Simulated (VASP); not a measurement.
# RbBa3 (Fm-3m) in VASP: relaxation of volume and atoms at fixed shape with LDA

Aim: the relaxation of volume and atoms at fixed shape of RbBa3 with LDA.

Everything below comes from runs of VASP 6.6.1. Logs are shortened: lines on timing, memory, paths and dates and some standing lists are left out, and cuts for length are marked.

### Step 1. The cell of the first run

Symmetry: Fm-3m, No. 225, cubic system. The conventional cell has a = 10.362 Å, b = 10.362 Å, c = 10.362 Å, α = 90.00°, β = 90.00°, γ = 90.00°. Rb (site symmetry m-3m) has 14 Ba at 4.49 to 5.18 Å within 5.9 Å. Within 5.9 Å of Ba (site symmetry -43m) lie 4 Rb at 4.49 Å and 10 Ba at 4.49 to 5.18 Å. Ba (site symmetry m-3m) has 8 Ba at 4.49 Å and 6 Rb at 5.18 Å within 5.9 Å.

### Step 2. Relaxation of volume and atoms at fixed shape, LDA

Contents of INCAR:

```
SYSTEM = RbBa3
PREC = Accurate
ENCUT = 500
EDIFF = 1E-7
ISMEAR = -1
SIGMA = 0.05
LREAL = .False.
LASPH = .True.
NELM = 120
ALGO = Normal
ISIF = 8
LWAVE = .False.
LCHARG = .False.
GGA = CA
IBRION = 2
NSW = 60
EDIFFG = -0.02
GGA_COMPAT = .False.
NELMIN = 4
```

Contents of KPOINTS:

```
regular mesh
0
Gamma
  4 4 4
  0 0 0
```

Contents of POSCAR:

```
RbBa3
1.0
    7.3272600000      0.0000000000      0.0000000000
    3.6636300000      6.3455933001      0.0000000000
    3.6636300000      2.1151977667      5.9826827376
Rb Ba
1 3
Direct
    0.0000000000      0.0000000000      0.0000000000
    0.2500000000      0.2500000000      0.2500000000
    0.7500000000      0.7500000000      0.7500000000
    0.5000000000      0.5000000000      0.5000000000
```

Potentials or basis: VASP PAW LDA potentials, release 64 (Rb_sv, Ba_sv).

On the command line:

```
$ cat potpaw_LDA.64/Rb_sv/POTCAR potpaw_LDA.64/Ba_sv/POTCAR > POTCAR
$ mpirun -np 1 vasp_std > vasp.out
```

OUTCAR:

```text
SYSTEM = RbBa3
   PREC = Accurate
   ENCUT = 500
   EDIFF = 1E-7
   ISMEAR = -1
   LREAL = .False.
   LASPH = .True.
   NELM = 120
   ISIF = 8
   GGA = CA
   IBRION = 2
   NSW = 60
   EDIFFG = -0.02
   NELMIN = 4

 ion  position               nearest neighbor table
   1  0.000  0.000  0.000-   3 4.49   2 4.49   2 4.49   3 4.49   3 4.49   2 4.49   3 4.49   2 4.49
                             4 5.18   4 5.18   4 5.18   4 5.18   4 5.18   4 5.18
   2  0.250  0.250  0.250-   1 4.49   4 4.49   1 4.49   4 4.49   1 4.49   4 4.49   1 4.49   4 4.49

   3  0.750  0.750  0.750-   4 4.49   1 4.49   1 4.49   4 4.49   4 4.49   1 4.49   4 4.49   1 4.49

   4  0.500  0.500  0.500-   2 4.49   3 4.49   2 4.49   3 4.49   2 4.49   3 4.49   2 4.49   3 4.49
                             1 5.18   1 5.18   1 5.18   1 5.18   1 5.18   1 5.18

  LATTYP: Found a face centered cubic cell.
 ALAT       =    10.3623104670

  Lattice vectors:

 A1 = (   7.3272600000,   0.0000000000,   0.0000000000)
 A2 = (   3.6636300000,   6.3455933001,   0.0000000000)
 A3 = (   3.6636300000,   2.1151977667,   5.9826827376)

Analysis of symmetry for initial positions (statically):
=====================================================================
 Subroutine PRICEL returns:
 Original cell was already a primitive cell.

 Routine SETGRP: Setting up the symmetry group for a
 face centered cubic supercell.

 Subroutine GETGRP returns: Found 48 space group operations
 (whereof 48 operations were pure point group operations)
 out of a pool of 48 trial point group operations.

The static configuration has the point symmetry O_h .

Analysis of symmetry for dynamics (positions and initial velocities):
=====================================================================
 Subroutine PRICEL returns:
 Original cell was already a primitive cell.

 Routine SETGRP: Setting up the symmetry group for a
 face centered cubic supercell.

 Subroutine GETGRP returns: Found 48 space group operations
 (whereof 48 operations were pure point group operations)
 out of a pool of 48 trial point group operations.

The dynamic configuration has the point symmetry O_h .

 Subroutine INISYM returns: Found 48 space group operations
 (whereof 48 operations are pure point group operations),
 and found     1 'primitive' translations

----------------------------------------------------------------------------------------

                                     Primitive cell

  volume of cell :     278.1697

  direct lattice vectors                    reciprocal lattice vectors
     7.327260000  0.000000000  0.000000000     0.136476664 -0.078794839 -0.055716365
     3.663630000  6.345593300  0.000000000     0.000000000  0.157589677 -0.055716365
     3.663630000  2.115197767  5.982682738     0.000000000  0.000000000  0.167149094

  length of vectors
     7.327260000  7.327260000  7.327260000     0.167149094  0.167149094  0.167149094

  position of ions in fractional coordinates (direct lattice)
     0.000000000  0.000000000  0.000000000
     0.250000000  0.250000000  0.250000000
     0.750000000  0.750000000  0.750000000
     0.500000000  0.500000000  0.500000000

  ion indices of the primitive-cell ions
   primitive index   ion index
                 1           1
                 2           2
                 3           3
                 4           4

----------------------------------------------------------------------------------------

 KPOINTS: regular mesh

Automatic generation of k-mesh.
 Grid dimensions read from file:
 generate k-points for:    4    4    4

 Generating k-lattice:

  Cartesian coordinates                     Fractional coordinates (reciprocal lattice)
     0.034119166 -0.019698710 -0.013929091     0.250000000  0.000000000 -0.000000000
     0.000000000  0.039397419 -0.013929091     0.000000000  0.250000000 -0.000000000
     0.000000000  0.000000000  0.041787274     0.000000000  0.000000000  0.250000000

  Length of vectors
     0.041787274  0.041787274  0.041787274

  Shift w.r.t. Gamma in fractional coordinates (k-lattice)
     0.000000000  0.000000000  0.000000000

 Subroutine IBZKPT returns following result:
 ===========================================

 Found      8 irreducible k-points:

 Following reciprocal coordinates:
            Coordinates               Weight
  0.000000  0.000000  0.000000      1.000000
  0.250000 -0.000000  0.000000      8.000000
  0.500000 -0.000000  0.000000      4.000000
  0.250000  0.250000  0.000000      6.000000
  0.500000  0.250000  0.000000     24.000000
 -0.250000  0.250000 -0.000000     12.000000
  0.500000  0.500000  0.000000      3.000000
 -0.250000  0.500000  0.250000      6.000000
   k-points           NKPTS =      8   k-points in BZ     NKDIM =      8   number of bands    NBANDS=     23
   number of dos      NEDOS =    301   number of ions     NIONS =      4
   total plane-waves  NPLWV = 157464
   dimension x,y,z NGX =    54 NGY =   54 NGZ =   54
   dimension x,y,z NGXF=   108 NGYF=  108 NGZF=  108
   ions per type =               1   3
   NGX,Y,Z   is equivalent  to a cutoff of  12.25, 12.25, 12.25 a.u.
   NGXF,Y,Z  is equivalent  to a cutoff of  24.50, 24.50, 24.50 a.u.
 SYSTEM =  RbBa3
   PREC   = accura    normal or accurate (medium, high low for compatibility)
   ISTART =      0    job   : 0-new  1-cont  2-samecut
   ICHARG =      2    charge: 1-file 2-atom 10-const
   ISPIN  =      1    spin polarized calculation?
   LNONCOLLINEAR =      F non collinear calculations
   LSORBIT =      F    spin-orbit coupling
   LASPH  =      T    aspherical Exc in radial PAW
   ENCUT  =  500.0 eV  36.75 Ry    6.06 a.u.  13.36 13.36 13.36*2*pi/ulx,y,z
   NELM   =    120;   NELMIN=  4; NELMDL= -5     # of ELM steps
   EDIFF  = 0.1E-06   stopping-criterion for ELM
   LREAL  =      F    real-space projection
   EDIFFG = -.2E-01   stopping-criterion for IOM
   NSW    =     60    number of steps for IOM
   IBRION =      2    ionic relax: 0-MD 1-quasi-New 2-CG
   NFREE  =      1    steps in history (QN), initial steepest desc. (CG)
   ISIF   =      8    stress and relaxation
   ISYM   =      2    0-nonsym 1-usesym 2-fastsym
   POTIM  = 0.5000    time-step for ionic-motion
   TEBEG  =    0.0;   TEEND  =   0.0 temperature during run
   PSTRESS=    0.0 pullay stress
   NELECT =      39.0000    total number of electrons
   NUPDOWN=      -1.0000    fix difference up-down
   EMIN   =  10.00;   EMAX   =-10.00  energy-range for DOS
   EFERMI =   0.00;   METHOD = LEGACY
   ISMEAR =    -1;   SIGMA  =   0.05  broadening in eV -4-tet -1-fermi 0-gaus
   EFERMI_NEDOS =   21; number of points for ismear=-14 and -15
   IALGO  =     38    algorithm
   IMIX   =      4    mixing-type and parameters
     AMIX     =   0.40;   BMIX     =  1.00
     AMIX_MAG =   1.60;   BMIX_MAG =  1.00
  volume/ion in A,a.u.               =      69.54       469.30
  Fermi-wavevector in a.u.,A,eV,Ry     =   0.850471  1.607158  9.841118  0.723302
  Thomas-Fermi vector in A             =   1.966454
   LORBIT       =      0    0 simple, 1 ext, 2 COOP (PROOUT), +10 PAW based schemes
   GGA     = CA    functional components
   LHFCALC =     F    Hartree Fock is set to
   AEXX    =    0.0000 exact exchange contribution
   IVDW    =     0    specifies the selected vdW correction
   LEPSILON=     F    determine dielectric tensor
   LRPA    =     F    only Hartree local field effects (RPA)
 conjugate gradient relaxation of ions
 non-spin polarized calculation
  energy-cutoff  :      500.00
  volume of cell :      278.17
 maximum number of plane-waves:      7120
 NGX is ok and might be reduce to    54

--------------------------------------- Ionic step        1  -------------------------------------------

 number of electron      38.9999999 magnetization

 Free energy of the ion-electron system (eV)
  ---------------------------------------------------
  ext. energy  EPLUGINS =         0.00000000
  ---------------------------------------------------
  free energy    TOTEN  =        -7.10845426 eV

  energy without entropy =       -7.04935764  energy(sigma->0) =       -7.07890595

------------------------ aborting loop because EDIFF is reached ----------------------------------------

  FORCE on cell =-STRESS in cart. coord.  units (eV):
  Direction    XX          YY          ZZ          XY          YZ          ZX
  --------------------------------------------------------------------------------------
  -------------------------------------------------------------------------------------
  Total       -1.6452864     -1.6452864     -1.6452864      0.0000000     -0.0000000      0.0000000
  in kB       -9.4763757     -9.4763757     -9.4763757      0.0000000     -0.0000000      0.0000000
  external PRESSURE =      -9.4763757 kB  Pullay stress =       0.0000000 kB

 VOLUME and BASIS-vectors are now :
 -----------------------------------------------------------------------------
  energy-cutoff  :      500.00
  volume of cell :      278.17
      direct lattice vectors                 reciprocal lattice vectors
     7.327260000  0.000000000  0.000000000     0.136476664 -0.078794839 -0.055716365
     3.663630000  6.345593300  0.000000000     0.000000000  0.157589677 -0.055716365
     3.663630000  2.115197767  5.982682738     0.000000000  0.000000000  0.167149094
[... 77 lines left out ...]
 POSITION                                       TOTAL-FORCE (eV/Angst)
 -----------------------------------------------------------------------------------
      0.00000      0.00000      0.00000         0.000000      0.000000      0.000000
      3.48311      2.01097      1.42197         0.000000     -0.000000     -0.000000
     10.44932      6.03292      4.26592        -0.000000      0.000000      0.000000
      6.96622      4.02195      2.84395         0.000000     -0.000000      0.000000
 -----------------------------------------------------------------------------------
    total drift:                               -0.000000      0.000000      0.000000

  FREE ENERGIE OF THE ION-ELECTRON SYSTEM (eV)
  ---------------------------------------------------
  free  energy   TOTEN  =        -7.2511305066 eV

  energy  without entropy=       -7.1818144452  energy(sigma->0) =       -7.21647248

--------------------------------------- Ionic step        4  -------------------------------------------

 number of electron      38.9999998 magnetization

 Free energy of the ion-electron system (eV)
  ---------------------------------------------------
  ext. energy  EPLUGINS =         0.00000000
  ---------------------------------------------------
  free energy    TOTEN  =        -7.25415919 eV

  energy without entropy =       -7.18518845  energy(sigma->0) =       -7.21967382

 E-fermi :   1.4149     XC(G=0):  -7.6599

 val. band max:        1.3928157837   @ k =   0.2500   0.2500   0.0000
 cond. band min:       1.4355934555   @ k =   0.2500   0.2500   0.0000
 fundamental gap:      0.0427776718
 Fermi energy:         1.4149414199

 k-point     1 :       0.0000    0.0000    0.0000
  band No.  band energies     occupation
      1     -27.4139      2.00000
      2     -27.3888      2.00000
      3     -27.2799      2.00000
      4     -26.3370      2.00000
      5     -12.6897      2.00000
      6     -12.6897      2.00000
[... 15 lines left out ...]
     22       2.0103      0.00001
     23       2.3152      0.00000
[... 202 lines left out ...]
 POSITION                                       TOTAL-FORCE (eV/Angst)
 -----------------------------------------------------------------------------------
      6.90575      0.00000      0.00000        -0.000000      0.000000     -0.000000
      3.45288      1.99352      1.40963        -0.000000      0.000000      0.000000
     10.35863      5.98056      4.22889         0.000000     -0.000000     -0.000000
      6.90575      3.98704      2.81926        -0.000000      0.000000     -0.000000
 -----------------------------------------------------------------------------------
    total drift:                                0.000000      0.000000      0.000000

  FREE ENERGIE OF THE ION-ELECTRON SYSTEM (eV)
  ---------------------------------------------------
  free  energy   TOTEN  =        -7.2541591913 eV

  energy  without entropy=       -7.1851884470  energy(sigma->0) =       -7.21967382

 reached required accuracy - stopping structural energy minimisation
```

It took 3.2 min on 1 thread of Intel Xeon 8481C, shared host; peak memory 0.34 GiB.

Results:

- Free energy: -7.2542 eV
- Relaxed volume: 58.22 Å³/atom
- Relaxed cell: a = 6.906 Å, b = 6.906 Å, c = 6.906 Å, α = 60.00°, β = 60.00°, γ = 60.00°
- Space group after relaxing (to 0.1 Å): Fm-3m (No. 225)
- Energy gained by relaxing: 36.4 meV/atom
- Ionic steps: 4
- Pressure after relaxing: 0.0 GPa
- Band gap on the k mesh: zero (an odd number of electrons rules out a gap without spin polarisation)

The path:
```
step  energy change (eV)  largest force (eV/Å)  pressure (GPa)  volume (Å³)
   1              0.0000                0.0000           -0.95       278.17
   2             -0.0821                0.0000           -0.67       261.94
   3             -0.1427                0.0000           -0.16       239.04
   4             -0.1457                0.0000            0.00       232.87
```

Final structure:
```
Rb Ba
1.0
     6.90575    0.00000    0.00000
     3.45288    5.98056    0.00000
     3.45288    1.99352    5.63852
Rb Ba
1 3
Direct
  0.00000 0.00000 0.00000
  0.25000 0.25000 0.25000
  0.75000 0.75000 0.75000
  0.50000 0.50000 0.50000
```

Caveat: the volume moved by over 15 % at a fixed basis, so the end points are rough; spin-orbit coupling is left out, which moves the levels of the heavy elements.

The gap in the log of VASP goes by the Fermi energy; the results here count the filled bands.